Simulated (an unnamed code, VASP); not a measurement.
# BaTiO3: VASP beside the unnamed code

INCAR

```
SYSTEM = BaTiO3
PREC = Accurate ; ENCUT = 1340
EDIFF = 1E-6 ; ISMEAR = 0
SIGMA = 0.05 ; LREAL = .FALSE.
LASPH = .TRUE. ; NELM = 120
ALGO = Normal ; ISIF = 2
LWAVE = .FALSE. ; LCHARG = .TRUE.
GGA = PE ; LELF = .TRUE.
LVHAR = .TRUE. ; NBANDS = 28
GGA_COMPAT = .FALSE.
```

The input KPOINTS:

```
regular mesh
0
G
  6 6 6
  0 0 0
```

File POSCAR:

```
BaTiO3
1.0
    2.9489628118      1.6529946342      2.3563003940
   -2.9489628118      1.6529946342      2.3563003940
    0.0000000000     -3.3059892684      2.3563003940
Ba Ti O
1 1 3
Direct
    0.0049545205      0.0049545205      0.0049545205
    0.5191875227      0.5191875227      0.5191875227
    0.4883938465      0.4883938465      0.9777702638
    0.4883938465      0.9777702638      0.4883938465
    0.9777702638      0.4883938465      0.4883938465
```

Input for the unnamed code:

```yaml
crystal:
  lattice:
    - [2.9489628118, 1.6529946342, 2.356300394]
    - [-2.9489628118, 1.6529946342, 2.356300394]
    - [0.0, -3.3059892684, 2.356300394]
  atoms:
    - { symbol: Ba, position: [0.0049545205, 0.0049545205, 0.0049545205] }
    - { symbol: Ti, position: [0.5191875227, 0.5191875227, 0.5191875227] }
    - { symbol: O, position: [0.4883938465, 0.4883938465, 0.9777702638] }
    - { symbol: O, position: [0.4883938465, 0.9777702638, 0.4883938465] }
    - { symbol: O, position: [0.9777702638, 0.4883938465, 0.4883938465] }
basis:
  ecutwfc: 420
kpoints:
  mp_grid: { grid: [6, 6, 6] }
hamiltonian:
  xc: pbe
scf:
  occupations: { method: gaussian, width: 0.05 }
output:
  forces: true
  stress: true
  eigenvalues: true
```

Change from the starting cell: strain +0.0300 x Voigt [1, 0, 0, 0, 0, 0], atoms carried along.

Alike in both runs: task single point; functional PBE; k mesh 6 × 6 × 6; occupations gaussian, width 0.05 eV; no spin polarisation.

|  | VASP | unnamed code |
| --- | --- | --- |
| version | VASP 6.6.1 | unnamed code |
| potentials or method | VASP PAW PBE potentials, release 64 (Ba_sv, Ti_sv, O_h) | scalar-relativistic, plane waves, PAW |
| plane-wave cutoff (eV) | 1340 | 420 |
| valence electrons in the cell | 40 | 40 |

VASP gave:

- gap on the k mesh at the Fermi level (eV): 2.43
- least direct gap on the mesh (eV): 2.97
- pressure (GPa): -3.1
- traceless stress, the component that is largest in VASP (GPa): -4.01
- rms of the force components (eV/Å): 0.143

Q: What did the unnamed code give for the same quantities?

A: gap on the k mesh at the Fermi level (eV): 2.47; least direct gap on the mesh (eV): 2.98; pressure (GPa): -4.3; traceless stress, the component that is largest in VASP (GPa): -3.91; rms of the force components (eV/Å): 0.158.

Atom by atom the forces differ by 0.024 eV/Å (rms over components). With one functional, cell and mesh, what is left measures potentials, basis and numerics.

Neither program's run includes spin-orbit coupling.

Run times:

|  | VASP | unnamed code |
| --- | --- | --- |
| wall time | not given | 10 s |
| run on | 1 core | 1 thread |
| processor | Intel Xeon 6975P-C (Granite Rapids) | Arm Neoverse V2 |
| launch command | `mpirun -np 1 vasp_std > vasp.out` | `dft run input.yaml --threads 1 --pin off --max-ram 2560MiB --backend cpu --events-out ev --progress --plain --runs-dir out` |

Each run was timed once on a shared host, so it is rough. A run may also have computed things that aren't shown. The unnamed code was a development build.
